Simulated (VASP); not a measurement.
# K2Ta3O8 in VASP: a series of runs

The runs below take K2Ta3O8 through single point, with r2SCAN.

Program: VASP 6.6.1. These are calculated values, not measurements. Logs are shortened: lines on timing, memory, paths and dates and some standing lists are left out, and cuts for length are marked.

## 1. The cell of the first run

The cell holds a slab with vacuum, 13 atoms: a = 3.990 Å, b = 3.990 Å, c = 22.980 Å, α = 90.00°, β = 90.00°, γ = 90.00°.

## 2. Single point, r2SCAN

Input file POSCAR:

```
K2Ta3O8
1.0
    3.9901837646      0.0000000000      0.0000000000
    0.0000000000      3.9901837646      0.0000000000
    0.0000000000      0.0000000000     22.9803675292
Ta O K
3 8 2
Direct
    0.0000000000      0.0000000000      0.3263655375
    0.0000000000      0.0000000000      0.5000000000
    0.0000000000      0.0000000000      0.6736344625
    0.5000000000      0.0000000000      0.3263655375
    0.0000000000      0.5000000000      0.3263655375
    0.0000000000      0.0000000000      0.4131827687
    0.5000000000      0.0000000000      0.5000000000
    0.0000000000      0.5000000000      0.5000000000
    0.0000000000      0.0000000000      0.5868172313
    0.5000000000      0.0000000000      0.6736344625
    0.0000000000      0.5000000000      0.6736344625
    0.5000000000      0.5000000000      0.4131827687
    0.5000000000      0.5000000000      0.5868172313
```

Input file INCAR.step1:

```
SYSTEM = K2Ta3O8
PREC     = Accurate       ! precision mode
ENCUT    = 520            ! plane-wave cutoff, eV
ISMEAR   = 0              ! smearing method
SIGMA    = 0.05           ! smearing width, eV
LREAL    = .FALSE.        ! projectors in reciprocal space
LASPH    = .TRUE.         ! aspherical terms in the spheres
NELM     = 100            ! most SCF steps
LDIPOL   = .TRUE.       
IDIPOL   = 3            
DIPOL    = 0.5 0.5 0.500
NBANDS   = 62             ! bands
GGA      = PE             ! functional
ALGO     = Normal         ! electronic algorithm
EDIFF    = 1E-4           ! SCF threshold, eV
LWAVE    = .TRUE.         ! write WAVECAR
LCHARG   = .FALSE.        ! write CHGCAR
```

Input file INCAR.step2:

```
SYSTEM = K2Ta3O8
PREC     = Accurate       ! precision mode
ENCUT    = 520            ! plane-wave cutoff, eV
EDIFF    = 1E-6           ! SCF threshold, eV
ISMEAR   = 0              ! smearing method
SIGMA    = 0.05           ! smearing width, eV
LREAL    = .FALSE.        ! projectors in reciprocal space
LASPH    = .TRUE.         ! aspherical terms in the spheres
NELM     = 100            ! most SCF steps
ALGO     = Normal         ! electronic algorithm
ISIF     = 2              ! what is computed and relaxed
LWAVE    = .FALSE.        ! write WAVECAR
LCHARG   = .TRUE.         ! write CHGCAR
LDIPOL   = .TRUE.       
IDIPOL   = 3            
DIPOL    = 0.5 0.5 0.500
METAGGA  = R2SCAN         ! meta-GGA
LMIXTAU  = .TRUE.       
LELF     = .TRUE.         ! ELF
LVHAR    = .TRUE.       
LVACPOTAV= .TRUE.       
NBANDS   = 62             ! bands
ISTART   = 1
```

Input file KPOINTS:

```
Automatic mesh
0
G
  7 7 1
  0 0 0
```

Potentials or basis: VASP PAW PBE potentials, release 64 (Ta_pv, O, K_sv).

Started as:

```console
> cat potpaw_PBE.64/Ta_pv/POTCAR potpaw_PBE.64/O/POTCAR potpaw_PBE.64/K_sv/POTCAR > POTCAR
> cp INCAR.step1 INCAR
> mpirun -np 1 vasp_std > vasp.out
> cp INCAR.step2 INCAR
> mpirun -np 1 vasp_std > vasp.out
```

OUTCAR:

```text
SYSTEM = K2Ta3O8
   PREC = Accurate
   ENCUT = 520
   EDIFF = 1E-6
   ISMEAR = 0
   LREAL = .FALSE.
   LASPH = .TRUE.
   NELM = 100
   ISIF = 2
   METAGGA = R2SCAN
   ISTART = 1

 ion  position               nearest neighbor table
   1  0.000  0.000  0.326-   6 2.00   5 2.00   4 2.00   5 2.00   4 2.00  12 3.46  12 3.46  12 3.46
                            12 3.46
   2  0.000  0.000  0.500-   7 2.00   8 2.00   8 2.00   7 2.00   6 2.00   9 2.00  12 3.46  12 3.46
                            13 3.46  13 3.46  12 3.46  13 3.46  12 3.46  13 3.46
   3  0.000  0.000  0.674-   9 2.00  10 2.00  11 2.00  11 2.00  10 2.00  13 3.46  13 3.46  13 3.46
                            13 3.46
   4  0.500  0.000  0.326-   1 2.00   1 2.00  12 2.82  12 2.82
   5  0.000  0.500  0.326-   1 2.00   1 2.00  12 2.82  12 2.82
   6  0.000  0.000  0.413-   1 2.00   2 2.00  12 2.82  12 2.82  12 2.82  12 2.82
   7  0.500  0.000  0.500-   2 2.00   2 2.00  13 2.82  12 2.82  13 2.82  12 2.82
   8  0.000  0.500  0.500-   2 2.00   2 2.00  13 2.82  12 2.82  12 2.82  13 2.82
   9  0.000  0.000  0.587-   3 2.00   2 2.00  13 2.82  13 2.82  13 2.82  13 2.82
  10  0.500  0.000  0.674-   3 2.00   3 2.00  13 2.82  13 2.82
  11  0.000  0.500  0.674-   3 2.00   3 2.00  13 2.82  13 2.82
  12  0.500  0.500  0.413-   4 2.82   5 2.82   4 2.82   5 2.82   6 2.82   6 2.82   6 2.82   6 2.82
                             7 2.82   8 2.82   8 2.82   7 2.82   1 3.46   1 3.46   1 3.46   1 3.46
  13  0.500  0.500  0.587-  10 2.82  11 2.82  10 2.82  11 2.82   9 2.82   9 2.82   9 2.82   9 2.82
                             8 2.82   7 2.82   8 2.82   7 2.82   3 3.46   3 3.46   3 3.46   3 3.46

  LATTYP: Found a simple tetragonal cell.
 ALAT       =     3.9901837646
 C/A-ratio  =     5.7592253603

  Lattice vectors:

 A1 = (   3.9901837646,   0.0000000000,   0.0000000000)
 A2 = (   0.0000000000,   3.9901837646,   0.0000000000)
 A3 = (   0.0000000000,   0.0000000000,  22.9803675292)

Analysis of symmetry for initial positions (statically):
=====================================================================
 Subroutine PRICEL returns:
 Original cell was already a primitive cell.

 Routine SETGRP: Setting up the symmetry group for a
 simple tetragonal supercell.

 Subroutine GETGRP returns: Found 16 space group operations
 (whereof 16 operations were pure point group operations)
 out of a pool of 16 trial point group operations.

The static configuration has the point symmetry D_4h.

Analysis of symmetry for dynamics (positions and initial velocities):
=====================================================================
 Subroutine PRICEL returns:
 Original cell was already a primitive cell.

 Routine SETGRP: Setting up the symmetry group for a
 simple tetragonal supercell.

 Subroutine GETGRP returns: Found 16 space group operations
 (whereof 16 operations were pure point group operations)
 out of a pool of 16 trial point group operations.

The dynamic configuration has the point symmetry D_4h.

 Subroutine INISYM returns: Found 16 space group operations
 (whereof 16 operations are pure point group operations),
 and found     1 'primitive' translations

----------------------------------------------------------------------------------------

                                     Primitive cell

  volume of cell :     365.8834

  direct lattice vectors                    reciprocal lattice vectors
     3.990183765  0.000000000  0.000000000     0.250615024  0.000000000  0.000000000
     0.000000000  3.990183765  0.000000000     0.000000000  0.250615024  0.000000000
     0.000000000  0.000000000 22.980367529     0.000000000  0.000000000  0.043515405

  length of vectors
     3.990183765  3.990183765 22.980367529     0.250615024  0.250615024  0.043515405

  position of ions in fractional coordinates (direct lattice)
     0.000000000  0.000000000  0.326365538
     0.000000000  0.000000000  0.500000000
     0.000000000  0.000000000  0.673634462
     0.500000000  0.000000000  0.326365538
     0.000000000  0.500000000  0.326365538
     0.000000000  0.000000000  0.413182769
     0.500000000  0.000000000  0.500000000
     0.000000000  0.500000000  0.500000000
[... 35 lines left out ...]
     0.000000000  0.000000000  0.043515405     0.000000000  0.000000000  1.000000000

  Length of vectors
     0.035802146  0.035802146  0.043515405

  Shift w.r.t. Gamma in fractional coordinates (k-lattice)
     0.000000000  0.000000000  0.000000000

 Subroutine IBZKPT returns following result:
 ===========================================

 Found     10 irreducible k-points:

 Following reciprocal coordinates:
            Coordinates               Weight
  0.000000  0.000000  0.000000      1.000000
  0.142857  0.000000  0.000000      4.000000
  0.285714  0.000000  0.000000      4.000000
  0.428571  0.000000  0.000000      4.000000
  0.142857  0.142857  0.000000      4.000000
  0.285714  0.142857  0.000000      8.000000
  0.428571  0.142857  0.000000      8.000000
  0.285714  0.285714  0.000000      4.000000
  0.428571  0.285714  0.000000      8.000000
  0.428571  0.428571  0.000000      4.000000
   k-points           NKPTS =     10   k-points in BZ     NKDIM =     10   number of bands    NBANDS=     62
   number of dos      NEDOS =    301   number of ions     NIONS =     13
   total plane-waves  NPLWV = 162000
   dimension x,y,z NGX =    30 NGY =   30 NGZ =  180
   dimension x,y,z NGXF=    60 NGYF=   60 NGZF=  360
   ions per type =               3   8   2
   NGX,Y,Z   is equivalent  to a cutoff of  12.50, 12.50, 13.02 a.u.
   NGXF,Y,Z  is equivalent  to a cutoff of  25.00, 25.00, 26.04 a.u.
 SYSTEM =  K2Ta3O8
   PREC   = accura    normal or accurate (medium, high low for compatibility)
   ISTART =      1    job   : 0-new  1-cont  2-samecut
   ICHARG =      0    charge: 1-file 2-atom 10-const
   ISPIN  =      1    spin polarized calculation?
   LNONCOLLINEAR =      F non collinear calculations
   LSORBIT =      F    spin-orbit coupling
   LASPH  =      T    aspherical Exc in radial PAW
   ENCUT  =  520.0 eV  38.22 Ry    6.18 a.u.   7.42  7.42 42.73*2*pi/ulx,y,z
   NELM   =    100;   NELMIN=  2; NELMDL=  0     # of ELM steps
   EDIFF  = 0.1E-05   stopping-criterion for ELM
   LREAL  =      F    real-space projection
   EDIFFG = 0.1E-04   stopping-criterion for IOM
   NSW    =      0    number of steps for IOM
   IBRION =     -1    ionic relax: 0-MD 1-quasi-New 2-CG
   NFREE  =      0    steps in history (QN), initial steepest desc. (CG)
   ISIF   =      2    stress and relaxation
   ISYM   =      2    0-nonsym 1-usesym 2-fastsym
   POTIM  = 0.5000    time-step for ionic-motion
   TEBEG  =    0.0;   TEEND  =   0.0 temperature during run
   PSTRESS=    0.0 pullay stress
   NELECT =      99.0000    total number of electrons
   NUPDOWN=      -1.0000    fix difference up-down
   EMIN   =  10.00;   EMAX   =-10.00  energy-range for DOS
   EFERMI =   0.00;   METHOD = LEGACY
   ISMEAR =     0;   SIGMA  =   0.05  broadening in eV -4-tet -1-fermi 0-gaus
   EFERMI_NEDOS =   21; number of points for ismear=-14 and -15
   IALGO  =     38    algorithm
   IMIX   =      4    mixing-type and parameters
     AMIX     =   0.40;   BMIX     =  1.00
     AMIX_MAG =   1.60;   BMIX_MAG =  1.00
  volume/ion in A,a.u.               =      28.14       189.93
  Fermi-wavevector in a.u.,A,eV,Ry     =   1.058861  2.000957 15.254672  1.121187
  Thomas-Fermi vector in A             =   2.194186
   LORBIT       =      0    0 simple, 1 ext, 2 COOP (PROOUT), +10 PAW based schemes
   METAGGA = R2SCAN    functional components
   LHFCALC =     F    Hartree Fock is set to
   AEXX    =    0.0000 exact exchange contribution
   IVDW    =     0    specifies the selected vdW correction
   LEPSILON=     F    determine dielectric tensor
   LRPA    =     F    only Hartree local field effects (RPA)
 non-spin polarized calculation
 Gauss-broadening in eV      SIGMA  =   0.05
  energy-cutoff  :      520.00
  volume of cell :      365.88
 maximum number of plane-waves:      9965
 NGX is ok and might be reduce to    30

 number of electron      98.9999953 magnetization

 dipolmoment           0.000000      0.000000     -0.000000 electrons x Angstroem

 Free energy of the ion-electron system (eV)
  ---------------------------------------------------
  ext. energy  EPLUGINS =         0.00000000
  ---------------------------------------------------
  free energy    TOTEN  =      -240.33051950 eV

  energy without entropy =     -240.32453447  energy(sigma->0) =     -240.32752699

 E-fermi :   1.0616     XC(G=0):  -5.8177

 val. band max:        1.0469180373   @ k =   0.1429   0.0000   0.0000
 cond. band min:       1.0899379483   @ k =   0.2857   0.1429   0.0000
 fundamental gap:      0.0430199111
 Fermi energy:         1.0616047419

 k-point     1 :       0.0000    0.0000    0.0000
  band No.  band energies     occupation
      1     -37.5009      2.00000
      2     -37.4989      2.00000
      3     -37.2215      2.00000
      4     -37.2215      2.00000
      5     -37.2215      2.00000
      6     -37.2215      2.00000
[... 629 lines left out ...]
     60       5.0560      0.00000
     61       5.8556      0.00000
 [bands above 61 left out]

------------------------ aborting loop because EDIFF is reached ----------------------------------------

  FORCE on cell =-STRESS in cart. coord.  units (eV):
  Direction    XX          YY          ZZ          XY          YZ          ZX
  --------------------------------------------------------------------------------------
  -------------------------------------------------------------------------------------
  Total       -5.2361288     -5.2361288     -6.1901674      0.0000000      0.0000000      0.0000000
  in kB      -22.9286317    -22.9286317    -27.1062980      0.0000000      0.0000000      0.0000000
  external PRESSURE =     -24.3211871 kB  Pullay stress =       0.0000000 kB

 VOLUME and BASIS-vectors are now :
 -----------------------------------------------------------------------------
  energy-cutoff  :      520.00
  volume of cell :      365.88
      direct lattice vectors                 reciprocal lattice vectors
     3.990183765  0.000000000  0.000000000     0.250615024  0.000000000  0.000000000
     0.000000000  3.990183765  0.000000000     0.000000000  0.250615024  0.000000000
     0.000000000  0.000000000 22.980367529     0.000000000  0.000000000  0.043515405

 POSITION                                       TOTAL-FORCE (eV/Angst)
 -----------------------------------------------------------------------------------
      0.00000      0.00000      7.50000        -0.000000      0.000000      4.480691
      0.00000      0.00000     11.49018        -0.000000      0.000000     -0.000000
      0.00000      0.00000     15.48037        -0.000000     -0.000000     -4.480691
      1.99509      0.00000      7.50000        -0.000000      0.000000     -1.323636
      0.00000      1.99509      7.50000        -0.000000      0.000000     -1.323636
      0.00000      0.00000      9.49509        -0.000000      0.000000     -2.159700
      1.99509      0.00000     11.49018        -0.000000      0.000000     -0.000000
      0.00000      1.99509     11.49018        -0.000000      0.000000     -0.000000
      0.00000      0.00000     13.48528        -0.000000      0.000000      2.159700
      1.99509      0.00000     15.48037        -0.000000     -0.000000      1.323636
      0.00000      1.99509     15.48037         0.000000      0.000000      1.323636
      1.99509      1.99509      9.49509        -0.000000     -0.000000     -0.008140
      1.99509      1.99509     13.48528         0.000000      0.000000      0.008140
 -----------------------------------------------------------------------------------
    total drift:                                0.000000      0.000000      0.000000

  FREE ENERGIE OF THE ION-ELECTRON SYSTEM (eV)
  ---------------------------------------------------
  free  energy   TOTEN  =      -240.3305195015 eV

  energy  without entropy=     -240.3245344738  energy(sigma->0) =     -240.32752699

 vacuum level on the upper side and lower side of the slab         2.852         2.852
```

It took 27 min on 1 thread of Intel Xeon Platinum 8259CL at 2.50GHz (Skylake/Cascade Lake), shared host; peak memory 0.56 GiB.

What came out:

```
Free energy            : -240.3305 eV
Largest force          : 4.481 eV/Å
Band gap on the k mesh : zero (an odd number of electrons rules out a gap without spin polarisation)
```

Forces in eV/Å, atoms in the order of the input:
```
Ta   0.000  0.000  4.481
Ta   0.000  0.000  0.000
Ta   0.000  0.000 -4.481
O    0.000  0.000 -1.324
O    0.000  0.000 -1.324
O    0.000  0.000 -2.160
O    0.000  0.000  0.000
O    0.000  0.000  0.000
O    0.000  0.000  2.160
O    0.000  0.000  1.324
O    0.000  0.000  1.324
K    0.000  0.000 -0.008
K    0.000  0.000  0.008
```

Caveat: the PAW data sets were made with another functional, which shifts forces and pressure a little; spin-orbit coupling is left out, which moves the levels of the heavy elements; an odd number of electrons without spin polarisation forces a metal; a magnetic or distorted state may lie lower.

(Part 1 of 2 ends here.)

The gap in the log of VASP goes by the Fermi energy; the results here count the filled bands.